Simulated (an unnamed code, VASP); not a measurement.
**One calculation of CuI, two programs**

File INCAR:

```
ALGO = Normal
EDIFF = 1E-6
ENCUT = 600
GGA = PE
GGA_COMPAT = F
ISIF = 2
ISMEAR = 0
LASPH = T
LCHARG = F
LREAL = F
LWAVE = F
NBANDS = 16
NELM = 120
PREC = Accurate
SIGMA = 0.025
```

File KPOINTS:

```
k-points
0
Gamma
  5 5 5
```

File POSCAR:

```
CuI
1.0
    0.0000000000      3.0287120000      3.0287120000
    3.0287120000      0.0000000000      3.0287120000
    3.0287120000      3.0287120000      0.0000000000
Cu I
1 1
Direct
    0.0000000000      0.0000000000      0.0000000000
    0.5000000000      0.5000000000      0.5000000000
```

Input for the unnamed code:

```yaml
crystal:
  lattice:
    - [0.0, 3.028712, 3.028712]
    - [3.028712, 0.0, 3.028712]
    - [3.028712, 3.028712, 0.0]
  atoms:
    - { symbol: Cu, position: [0.0, 0.0, 0.0] }
    - { symbol: I, position: [0.5, 0.5, 0.5] }
  symmetry: { tolerance: 0.0003 }
kpoints:
  mp_grid: { grid: [5, 5, 5], shift: [0, 0, 0] }
magnetization:
  spin_polarized: false
scf:
  occupations: { method: gaussian, width: 0.025 }
  mixing: { preconditioner: kerker }
hamiltonian:
  pseudopotentials: { kind: paw }
  xc: pbe
basis:
  ecutwfc: 420
output:
  forces: true
  stress: true
  eigenvalues: true
```

Alike in both runs: task single point; functional PBE; k mesh 5 × 5 × 5; occupations gaussian, width 0.025 eV; no spin polarisation.

```csv
,VASP,unnamed code
version,VASP 6.6.1,unnamed code
potentials or method,"VASP PAW PBE potentials, release 64 (Cu, I), cutoff 600 eV",PAW plane waves
valence electrons in the cell,18,36
```

The unnamed code gave:

- gap on the k mesh at the Fermi level (eV): 0.26
- pressure (GPa): -4.6

**Question.** What did VASP give for the same quantities?

**Answer.** gap on the k mesh at the Fermi level (eV): 0.27; pressure (GPa): -4.6.

With one functional, cell and mesh, what is left measures potentials, basis and numerics. VASP's potentials hold 18 valence electrons a cell and the unnamed code's 36, so a difference there can come from the potentials and not from the codes.

Spin-orbit coupling is off throughout.
